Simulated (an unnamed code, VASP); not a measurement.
# Li2S in VASP and in the unnamed code

Contents of INCAR:

```
PREC = Accurate ; ENCUT = 750
EDIFF = 1E-6 ; ISMEAR = 0
SIGMA = 0.01 ; LREAL = F
LASPH = T ; NELM = 120
ALGO = Normal ; ISIF = 2
LWAVE = F ; LCHARG = F
GGA = PE ; NBANDS = 13
GGA_COMPAT = F
```

The input KPOINTS:

```
Automatic mesh
0
Gamma
  4 4 4
```

POSCAR

```
Li2S
1.0
    0.0006900000      2.8385200000      2.8748800000
    2.8289000000     -0.0325400000      2.9081100000
    2.8066300000      2.8494700000     -0.0102600000
Li S
2 1
Direct
    0.2144700000      0.2740400000      0.2569000000
    0.7345200000      0.7468200000      0.7911200000
    0.0220700000      0.0121600000      0.0014900000
```

Input for the unnamed code:

```yaml
crystal:
  lattice:
    - [0.00069, 2.83852, 2.87488]
    - [2.8289, -0.03254, 2.90811]
    - [2.80663, 2.84947, -0.01026]
  atoms:
    - { symbol: Li, position: [0.21447, 0.27404, 0.2569] }
    - { symbol: Li, position: [0.73452, 0.74682, 0.79112] }
    - { symbol: S, position: [0.02207, 0.01216, 0.00149] }
basis:
  ecutwfc: 540.0
  xc_grid: 2
kpoints:
  mp_grid:
    grid: [4, 4, 4]
hamiltonian:
  xc: pbe
scf:
  convergence:
    dr2_threshold: 1.0e-09
  occupations:
    method: fixed
output:
  forces: true
  stress: true
```

Alike in both runs: task single point; functional PBE; k mesh 4 × 4 × 4; no spin polarisation.

|  | VASP | unnamed code |
| --- | --- | --- |
| version | VASP 6.6.1 | unnamed code |
| potentials or method | VASP PAW PBE potentials, release 64 (Li_sv, S), cutoff 750 eV | plane waves, PAW |
| occupations | gaussian, width 0.01 eV | fixed |
| valence electrons in the cell | 12 | 12 |

VASP gave:

| Property | Result |
| --- | --- |
| pressure (GPa) | 0.4 |
| traceless stress, the component that is largest in VASP (GPa) | -1.11 |
| rms of the force components (eV/Å) | 0.275 |

Problem. What did the unnamed code give for the same quantities?

Solution. Pressure (GPa): 0.5; traceless stress, the component that is largest in VASP (GPa): -1.11; rms of the force components (eV/Å): 0.273.

Atom by atom the forces differ by 0.002 eV/Å (rms over components). The unnamed code's warnings: stress scf threshold loose.

The k mesh is coarse, so the values compare programs but aren't converged.
